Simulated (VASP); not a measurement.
# CoO (R-3m) in VASP: settings compared

CoO is run at these levels: r2SCAN, PBE, HSE06; tasks: single point.

Program: VASP 6.6.1. These are calculated values, not measurements. Logs are shortened: lines on timing, memory, paths and dates and some standing lists are left out, and cuts for length are marked.

## (1) The cell of the first run

Symmetry: R-3m, No. 166, trigonal system. Conventional cell: a = 2.949 Å, b = 2.949 Å, c = 7.170 Å, α = 90.00°, β = 90.00°, γ = 120.00°. Within 2.8 Å of Co (site symmetry -3m) lie 6 O at 2.08 Å. O (site symmetry -3m) has 6 Co at 2.08 Å within 2.8 Å.

## (2) Single point, r2SCAN, collinear spin, ferromagnetic start

Contents of POSCAR:

```
CoO
1.0
    1.4747370529      0.8514398345      2.3901185036
   -1.4747370529      0.8514398345      2.3901185036
    0.0000000000     -1.7028796690      2.3901185036
Co O
1 1
Direct
    0.0000000000      0.0000000000      0.0000000000
    0.5000000000      0.5000000000      0.5000000000
```

Contents of INCAR.step1:

```
SYSTEM = CoO
PREC = Accurate
ENCUT = 770
ISMEAR = -1
SIGMA = 0.05
LREAL = .False.
LASPH = .True.
NELM = 200
ISPIN = 2
MAGMOM = 2 0
LMAXMIX = 4
NBANDS = 22
GGA = PE
ALGO = Normal
EDIFF = 1E-5
LWAVE = .True.
LCHARG = .False.
GGA_COMPAT = .False.
```

Contents of INCAR.step2:

```
SYSTEM = CoO
PREC = Accurate
ENCUT = 770
EDIFF = 1E-6
ISMEAR = -1
SIGMA = 0.05
LREAL = .False.
LASPH = .True.
NELM = 200
ALGO = Normal
ISIF = 2
LWAVE = .False.
LCHARG = .False.
ISPIN = 2
MAGMOM = 2 0
LORBIT = 11
LMAXMIX = 4
METAGGA = R2SCAN
LMIXTAU = .True.
NBANDS = 22
ISTART = 1
GGA_COMPAT = .False.
```

Contents of KPOINTS:

```
regular mesh
0
Gamma
  11 11 11
  0 0 0
```

Potentials or basis: VASP PAW PBE potentials, release 64 (Co_sv, O).

Launch:

```console
> cat potpaw_PBE.64/Co_sv/POTCAR potpaw_PBE.64/O/POTCAR > POTCAR
> cp INCAR.step1 INCAR
> mpirun -np 1 vasp_std > vasp.out
> cp INCAR.step2 INCAR
> mpirun -np 1 vasp_std > vasp.out
```

OUTCAR:

```text
SYSTEM = CoO
   PREC = Accurate
   ENCUT = 770
   EDIFF = 1E-6
   ISMEAR = -1
   LREAL = .False.
   LASPH = .True.
   NELM = 200
   ISIF = 2
   ISPIN = 2
   LORBIT = 11
   METAGGA = R2SCAN
   ISTART = 1

 ion  position               nearest neighbor table
   1  0.000  0.000  0.000-   2 2.08   2 2.08   2 2.08   2 2.08   2 2.08   2 2.08
   2  0.500  0.500  0.500-   1 2.08   1 2.08   1 2.08   1 2.08   1 2.08   1 2.08

  LATTYP: Found a trigonal (rhomboedric) cell.
 ALAT       =     2.9347002621
 COS(alpha) =     0.4949531367

  Lattice vectors:

 A1 = (   1.4747370529,   0.8514398345,   2.3901185036)
 A2 = (  -1.4747370529,   0.8514398345,   2.3901185036)
 A3 = (   0.0000000000,  -1.7028796690,   2.3901185036)

Analysis of symmetry for initial positions (statically):
=====================================================================
 Subroutine PRICEL returns:
 Original cell was already a primitive cell.

 Routine SETGRP: Setting up the symmetry group for a
 trigonal (rhombohedral) supercell.

 Subroutine GETGRP returns: Found 12 space group operations
 (whereof 12 operations were pure point group operations)
 out of a pool of 12 trial point group operations.

The static configuration has the point symmetry D_3d.

Analysis of symmetry for dynamics (positions and initial velocities):
=====================================================================
 Subroutine PRICEL returns:
 Original cell was already a primitive cell.

 Routine SETGRP: Setting up the symmetry group for a
 trigonal (rhombohedral) supercell.

 Subroutine GETGRP returns: Found 12 space group operations
 (whereof 12 operations were pure point group operations)
 out of a pool of 12 trial point group operations.

The dynamic configuration has the point symmetry D_3d.

Analysis of structural, dynamic, and magnetic symmetry:
=====================================================================
 Subroutine PRICEL returns:
 Original cell was already a primitive cell.

 Routine SETGRP: Setting up the symmetry group for a
 trigonal (rhombohedral) supercell.

 Subroutine GETGRP returns: Found 12 space group operations
 (whereof 12 operations were pure point group operations)
 out of a pool of 12 trial point group operations.

The overall configuration has the point symmetry D_3d.

 Subroutine INISYM returns: Found 12 space group operations
 (whereof 12 operations are pure point group operations),
 and found     1 'primitive' translations

----------------------------------------------------------------------------------------

                                     Primitive cell

  volume of cell :      18.0069

  direct lattice vectors                    reciprocal lattice vectors
     1.474737053  0.851439835  2.390118504     0.339043492  0.195746851  0.139463099
    -1.474737053  0.851439835  2.390118504    -0.339043492  0.195746851  0.139463099
     0.000000000 -1.702879669  2.390118504     0.000000000 -0.391493703  0.139463099

  length of vectors
     2.934700262  2.934700262  2.934700262     0.415592679  0.415592679  0.415592679

  position of ions in fractional coordinates (direct lattice)
     0.000000000  0.000000000  0.000000000
     0.500000000  0.500000000  0.500000000

  ion indices of the primitive-cell ions
   primitive index   ion index
                 1           1
                 2           2

----------------------------------------------------------------------------------------

 KPOINTS: regular mesh

Automatic generation of k-mesh.
 Grid dimensions read from file:
 generate k-points for:   11   11   11

 Generating k-lattice:

  Cartesian coordinates                     Fractional coordinates (reciprocal lattice)
     0.030822136  0.017795168  0.012678464     0.090909091  0.000000000  0.000000000
    -0.030822136  0.017795168  0.012678464     0.000000000  0.090909091  0.000000000
     0.000000000 -0.035590337  0.012678464     0.000000000  0.000000000  0.090909091

  Length of vectors
     0.037781153  0.037781153  0.037781153

  Shift w.r.t. Gamma in fractional coordinates (k-lattice)
     0.000000000  0.000000000  0.000000000

 Subroutine IBZKPT returns following result:
 ===========================================

 Found    146 irreducible k-points:

 Following reciprocal coordinates:
            Coordinates               Weight
  0.000000  0.000000  0.000000      1.000000
  0.090909  0.000000 -0.000000      6.000000
  0.181818  0.000000  0.000000      6.000000
  0.272727  0.000000 -0.000000      6.000000
  0.363636 -0.000000 -0.000000      6.000000
  0.454545 -0.000000 -0.000000      6.000000
[... 16 lines left out ...]
 -0.272727  0.181818  0.000000     12.000000
 -0.181818  0.181818  0.000000      6.000000
 [... further k-points ...]
   k-points           NKPTS =    146   k-points in BZ     NKDIM =    146   number of bands    NBANDS=     22
   number of dos      NEDOS =    301   number of ions     NIONS =      2
   total plane-waves  NPLWV =  21952
   dimension x,y,z NGX =    28 NGY =   28 NGZ =   28
   dimension x,y,z NGXF=    56 NGYF=   56 NGZF=   56
   ions per type =               1   1
   NGX,Y,Z   is equivalent  to a cutoff of  15.86, 15.86, 15.86 a.u.
   NGXF,Y,Z  is equivalent  to a cutoff of  31.72, 31.72, 31.72 a.u.
 SYSTEM =  CoO
   PREC   = accura    normal or accurate (medium, high low for compatibility)
   ISTART =      1    job   : 0-new  1-cont  2-samecut
   ICHARG =      0    charge: 1-file 2-atom 10-const
   ISPIN  =      2    spin polarized calculation?
   LNONCOLLINEAR =      F non collinear calculations
   LSORBIT =      F    spin-orbit coupling
   LASPH  =      T    aspherical Exc in radial PAW
   ENCUT  =  770.0 eV  56.59 Ry    7.52 a.u.   6.64  6.64  6.64*2*pi/ulx,y,z
   NELM   =    200;   NELMIN=  2; NELMDL=  0     # of ELM steps
   EDIFF  = 0.1E-05   stopping-criterion for ELM
   LREAL  =      F    real-space projection
   EDIFFG = 0.1E-04   stopping-criterion for IOM
   NSW    =      0    number of steps for IOM
   IBRION =     -1    ionic relax: 0-MD 1-quasi-New 2-CG
   NFREE  =      0    steps in history (QN), initial steepest desc. (CG)
   ISIF   =      2    stress and relaxation
   ISYM   =      2    0-nonsym 1-usesym 2-fastsym
   POTIM  = 0.5000    time-step for ionic-motion
   TEBEG  =    0.0;   TEEND  =   0.0 temperature during run
   PSTRESS=    0.0 pullay stress
   NELECT =      23.0000    total number of electrons
   NUPDOWN=      -1.0000    fix difference up-down
   EMIN   =  10.00;   EMAX   =-10.00  energy-range for DOS
   EFERMI =   0.00;   METHOD = LEGACY
   ISMEAR =    -1;   SIGMA  =   0.05  broadening in eV -4-tet -1-fermi 0-gaus
   EFERMI_NEDOS =   21; number of points for ismear=-14 and -15
   IALGO  =     38    algorithm
   IMIX   =      4    mixing-type and parameters
     AMIX     =   0.40;   BMIX     =  1.00
     AMIX_MAG =   1.60;   BMIX_MAG =  1.00
  volume/ion in A,a.u.               =       9.00        60.76
  Fermi-wavevector in a.u.,A,eV,Ry     =   1.776251  3.356628 42.927306  3.155068
  Thomas-Fermi vector in A             =   2.841882
   LORBIT       =     11    0 simple, 1 ext, 2 COOP (PROOUT), +10 PAW based schemes
   METAGGA = R2SCAN    functional components
   LHFCALC =     F    Hartree Fock is set to
   AEXX    =    0.0000 exact exchange contribution
   IVDW    =     0    specifies the selected vdW correction
   LEPSILON=     F    determine dielectric tensor
   LRPA    =     F    only Hartree local field effects (RPA)
 spin polarized calculation
  energy-cutoff  :      770.00
  volume of cell :       18.01
 maximum number of plane-waves:       897
   NGX = 13   NGY = 13   NGZ = 13

 number of electron      22.9999986 magnetization       2.9996264

 Free energy of the ion-electron system (eV)
  ---------------------------------------------------
  ext. energy  EPLUGINS =         0.00000000
  ---------------------------------------------------
  free energy    TOTEN  =       -21.18874475 eV

  energy without entropy =      -21.16911497  energy(sigma->0) =      -21.17892986

 E-fermi :   9.9214     XC(G=0): -13.8776

 val. band max:        9.9193419746   @ k =  -0.2727   0.1818   0.0909
 cond. band min:       9.9265273703   @ k =  -0.1818   0.2727   0.1818
 fundamental gap:      0.0071853958
 Fermi energy:         9.9213679866

 spin component 1

 k-point     1 :       0.0000    0.0000    0.0000
  band No.  band energies     occupation
      1     -91.1724      1.00000
      2     -53.1685      1.00000
      3     -53.1685      1.00000
      4     -52.7398      1.00000
      5     -12.1022      1.00000
      6       5.8018      1.00000
[... 14 lines left out ...]
     21      33.6899      0.00000
     22      36.3466      0.00000

 k-point     2 :       0.0909    0.0000   -0.0000
  band No.  band energies     occupation
      1     -91.1721      1.00000
      2     -53.1718      1.00000
      3     -53.1689      1.00000
      4     -52.7407      1.00000
      5     -12.0088      1.00000
      6       5.0537      1.00000
[... 14 lines left out ...]
     21      34.3071      0.00000
     22      37.9195      0.00000

 k-point     3 :       0.1818    0.0000    0.0000
  band No.  band energies     occupation
      1     -91.1711      1.00000
      2     -53.1809      1.00000
      3     -53.1702      1.00000
      4     -52.7432      1.00000
      5     -11.7481      1.00000
      6       3.8684      1.00000
[... 14 lines left out ...]
     21      36.6813      0.00000
     22      40.4354      0.00000
[... 476 lines left out ...]
 k-point    23 :      -0.2727    0.1818    0.0000
  band No.  band energies     occupation
      1     -91.1682      1.00000
      2     -53.2010      1.00000
      3     -53.1801      1.00000
      4     -52.7493      1.00000
      5     -10.9901      1.00000
      6       1.7836      1.00000
[... 14 lines left out ...]
     21      39.2884      0.00000
     22      41.4386      0.00000

 k-point    24 :      -0.1818    0.1818    0.0000
  band No.  band energies     occupation
      1     -91.1693      1.00000
      2     -53.1937      1.00000
      3     -53.1766      1.00000
      4     -52.7459      1.00000
      5     -11.2922      1.00000
      6       2.3892      1.00000
[... 14 lines left out ...]
     21      39.5776      0.00000
     22      41.3115      0.00000

 [... further k-points ...]

 spin component 2

 k-point     1 :       0.0000    0.0000    0.0000
  band No.  band energies     occupation
      1     -86.8482      1.00000
      2     -48.8828      1.00000
      3     -48.8828      1.00000
      4     -48.6646      1.00000
      5     -11.5382      1.00000
      6       6.9311      1.00000
[... 14 lines left out ...]
     21      34.9146      0.00000
     22      37.6074      0.00000

 k-point     2 :       0.0909    0.0000   -0.0000
  band No.  band energies     occupation
      1     -86.8477      1.00000
      2     -48.8871      1.00000
      3     -48.8834      1.00000
      4     -48.6658      1.00000
      5     -11.4393      1.00000
      6       6.1943      1.00000
[... 14 lines left out ...]
     21      35.5775      0.00000
     22      39.2554      0.00000

 k-point     3 :       0.1818    0.0000    0.0000
  band No.  band energies     occupation
      1     -86.8465      1.00000
      2     -48.8989      1.00000
      3     -48.8849      1.00000
      4     -48.6688      1.00000
      5     -11.1628      1.00000
      6       4.7739      1.00000
[... 14 lines left out ...]
     21      37.6589      0.00000
     22      41.8183      0.00000
[... 476 lines left out ...]
 k-point    23 :      -0.2727    0.1818    0.0000
  band No.  band energies     occupation
      1     -86.8430      1.00000
      2     -48.9247      1.00000
      3     -48.8976      1.00000
      4     -48.6763      1.00000
      5     -10.3443      1.00000
      6       2.6753      1.00000
[... 14 lines left out ...]
     21      39.9672      0.00000
     22      42.4078      0.00000

 k-point    24 :      -0.1818    0.1818    0.0000
  band No.  band energies     occupation
      1     -86.8443      1.00000
      2     -48.9154      1.00000
      3     -48.8932      1.00000
      4     -48.6721      1.00000
      5     -10.6730      1.00000
      6       3.3887      1.00000
[... 14 lines left out ...]
     21      40.4727      0.00000
     22      42.2370      0.00000

 [... further k-points ...]
[... 5 lines left out ...]
  --------------------------------------------------------------------------------------
  -------------------------------------------------------------------------------------
  Total        1.1032518      1.1032518      0.8545237     -0.0000000      0.0000000      0.0000000
  in kB       98.1625890     98.1625890     76.0318313     -0.0000000      0.0000000      0.0000000
  external PRESSURE =      90.7856698 kB  Pullay stress =       0.0000000 kB

 VOLUME and BASIS-vectors are now :
 -----------------------------------------------------------------------------
  energy-cutoff  :      770.00
  volume of cell :       18.01
      direct lattice vectors                 reciprocal lattice vectors
     1.474737053  0.851439835  2.390118504     0.339043492  0.195746851  0.139463099
    -1.474737053  0.851439835  2.390118504    -0.339043492  0.195746851  0.139463099
     0.000000000 -1.702879669  2.390118504     0.000000000 -0.391493703  0.139463099

 POSITION                                       TOTAL-FORCE (eV/Angst)
 -----------------------------------------------------------------------------------
      0.00000      0.00000      0.00000         0.000000      0.000000     -0.000000
      0.00000      0.00000      3.58518        -0.000000      0.000000      0.000000
 -----------------------------------------------------------------------------------
    total drift:                                0.000000      0.000000      0.000000

  FREE ENERGIE OF THE ION-ELECTRON SYSTEM (eV)
  ---------------------------------------------------
  free  energy   TOTEN  =       -21.1887447498 eV

  energy  without entropy=      -21.1691149735  energy(sigma->0) =      -21.17892986

 total charge

# of ion       s       p       d       tot
------------------------------------------
    1        2.144   6.079   6.687  14.910
    2        1.553   3.522   0.000   5.075
--------------------------------------------------
tot          3.697   9.600   6.687  19.985

 magnetization (x)

# of ion       s       p       d       tot
------------------------------------------
    1        0.012   0.009   2.608   2.629
    2        0.032   0.265   0.000   0.297
--------------------------------------------------
tot          0.044   0.274   2.608   2.926
```

Run time: 19 min. Hardware: 1 thread of Intel Xeon Platinum 8259CL at 2.50GHz (Skylake/Cascade Lake), shared host; peak memory 0.29 GiB.

Results:

```yaml
Free_energy: -21.1887 eV
Pressure: 9.1 GPa
Band_gap_on_the_k_mesh: zero (filled and empty bands overlap)
Net_moment: 3.00 μB per cell
Site_moments: Co +2.63; O +0.30 μB
Valence_electrons_inside_the_program's_atomic_spheres: Co 14.91; O 5.08
```

Stress tensor (GPa, compression positive):
```
9.82 0.00 0.00
0.00 9.82 0.00
0.00 0.00 7.60
```

Caveat: the cell stands under pressure; the PAW data sets were made with another functional, which shifts forces and pressure a little; a cell with one magnetic atom can't hold antiferromagnetic order, which such compounds often take; semilocal functionals often make such compounds metallic where correlation or magnetic order opens a gap, which also shifts bond lengths. With open d or f shells a metallic result of r2SCAN can be an artefact of self-interaction; +U or a hybrid may open a gap.

(Continued in part 2 of 2.)

The gap in the log of VASP goes by the Fermi energy; the results here count the filled bands.